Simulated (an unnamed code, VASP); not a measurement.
Two plane-wave programs on Sn6Ge

```
Sn Ge
1.0
     4.06469    0.00000    0.00000
     0.00000    4.06469    0.00000
     0.00000    0.00000   11.99334
Sn Ge
6 1
Direct
  0.50000 0.50000 0.34411
  0.50000 0.50000 0.65589
  0.00000 0.00000 0.23299
  0.00000 0.00000 0.76701
  0.00000 0.00000 0.50000
  0.50000 0.50000 0.00000
  0.00000 0.00000 0.00000
```

Alike in both runs: task relaxation of cell and atoms; functional PBE; k mesh 8 × 8 × 4; occupations gaussian, width 0.1 eV; no spin polarisation.

|  | VASP | unnamed code |
| --- | --- | --- |
| version | VASP 6.6.1 | unnamed code |
| potentials or method | VASP PAW PBE potentials, release 64 (Sn_d, Ge_d) | scalar-relativistic, plane waves, PAW |
| plane-wave cutoff (eV) | 600 | 420 |
| valence electrons in the cell | 98 | 98 |

```tsv
	VASP	unnamed code	unnamed code less VASP
gap on the k mesh at the Fermi level, each at its own relaxed structure (eV)	none	none	-
relaxed volume (Å³/atom)	28.22	28.20	-0.020
relaxed length of the cell vector where the two differ most in proportion (Å)	12.128	12.122	-0.0055
```

A gap of «none» marks a metal or a gap that the smearing closes.

Run times:

- unnamed code: 173 s of wall time on 1 thread of an Arm Neoverse V2, started by `dft run input.yaml --threads 1 --pin off --max-ram 2560MiB --backend cpu --events-out ev --progress --plain --runs-dir out`.

Each time is that of a single run on a shared host, so it is rough. The unnamed code's time covers its whole relaxation, of 5 steps. The unnamed code was a development build.
